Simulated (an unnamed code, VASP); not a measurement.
## Two plane-wave programs on ZrTi3C4

```xyz
8
Lattice="-0.0006 0.0002 3.1412 3.1368 -4.4313 -0.0008 3.1380 4.4321 -0.0003" Properties=species:S:1:pos:R:3 pbc="T T T"
Zr    3.1374    0.0004   -0.0006
Ti    0.0000   -0.0001    0.0000
Ti    1.5687    2.2162    1.5704
Ti    1.5681   -2.2156    1.5701
C     3.1371   -2.2652   -0.0006
C     3.1377    2.2661   -0.0003
C     4.7770    0.0008    1.5699
C     1.4972    0.0004    1.5702
```

Change from the starting cell: cell x1, atoms moved at random (sigma 0.05 Å) and cell strained at random (1.5 %), then relaxed without symmetry.

Alike in both runs: functional PBE; k mesh 8 × 4 × 4; occupations gaussian, width 0.2 eV; no spin polarisation.

The unnamed code relaxed the structure, and its values are those at the end. VASP's run is a single point on that final structure, the one shown.

|  | VASP | unnamed code |
| --- | --- | --- |
| version | VASP 6.6.1 | unnamed code |
| potentials or method | VASP PAW PBE potentials, release 64 (Zr_sv, Ti_sv, C) | scalar-relativistic, plane waves, PAW |
| plane-wave cutoff (eV) | 520 | 420 |
| valence electrons in the cell | 64 | 64 |

|  | VASP | unnamed code | unnamed code less VASP |
| --- | --- | --- | --- |
| gap on the k mesh at the Fermi level (eV) | none | none | - |
| pressure (GPa) | 0.4 | 0.1 | -0.25 |

A gap of «none» marks a metal or a gap that the smearing closes.

Cost of the runs:

- unnamed code: 30 s of wall time on 4 threads of an Intel Xeon Platinum 8259CL (Skylake/Cascade Lake), started by `dft run input.yaml --threads 4 --pin off --max-ram 8192MiB --backend cpu --events-out ev --progress --plain --runs-dir out`.

Each run was timed once on a shared host, so it is rough. The unnamed code's time covers its whole relaxation, of 5 steps. The unnamed code was a development build. These times show the scale of the cost.
